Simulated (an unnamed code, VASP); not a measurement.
**One calculation of In, two programs**

```
CELL_PARAMETERS angstrom
0.00000 0.00000 3.19613
6.36239 0.00000 0.00000
0.00000 11.01998 0.00000
ATOMIC_POSITIONS crystal
In 0.00000 0.47237 0.00000
In 0.00000 0.97237 0.50000
In 0.00000 0.76382 0.23618
In 0.00000 0.26382 0.73618
In 0.00000 0.26382 0.26382
In 0.00000 0.76382 0.76382
In 0.50000 0.00000 0.00000
In 0.50000 0.50000 0.50000
```

Alike in both runs: task single point; functional PBE; k mesh 6 × 4 × 2; occupations gaussian, width 0.2 eV; no spin polarisation.

|  | VASP | unnamed code |
| --- | --- | --- |
| version | VASP 6.6.1 | unnamed code |
| potentials or method | VASP PAW PBE potentials, release 64 (In_d) | scalar-relativistic, plane waves, PAW |
| plane-wave cutoff (eV) | 520 | 420 |
| valence electrons in the cell | 104 | 104 |

```csv
,VASP,unnamed code,unnamed code less VASP
gap on the k mesh at the Fermi level (eV),none,none,-
pressure (GPa),-0.1,-0.1,+0.03
"traceless stress, the component that is largest in VASP (GPa)",2.43,2.43,+0.002
rms of the force components (eV/Å),0.025,0.025,0.0000
```

Atom by atom the forces differ by 0.000 eV/Å (rms over components). A gap of «none» marks a metal or a gap that the smearing closes.

Run times:

|  | VASP | unnamed code |
| --- | --- | --- |
| wall time | not given | 6.1 s |
| run on | 1 core | 1 thread |
| processor | Intel Xeon 6975P-C (Granite Rapids) | AMD EPYC 9R45 (Zen 5) |
| launch command | `mpirun -np 1 vasp_std > vasp.out` | `dft run input.yaml --threads 1 --pin off --max-ram 2560MiB --backend cpu --events-out ev --progress --plain --runs-dir out` |

Each time is that of a single run on a shared host, so it is rough. A time includes anything else that the run computed. The unnamed code was a development build. These times show the scale of the cost.
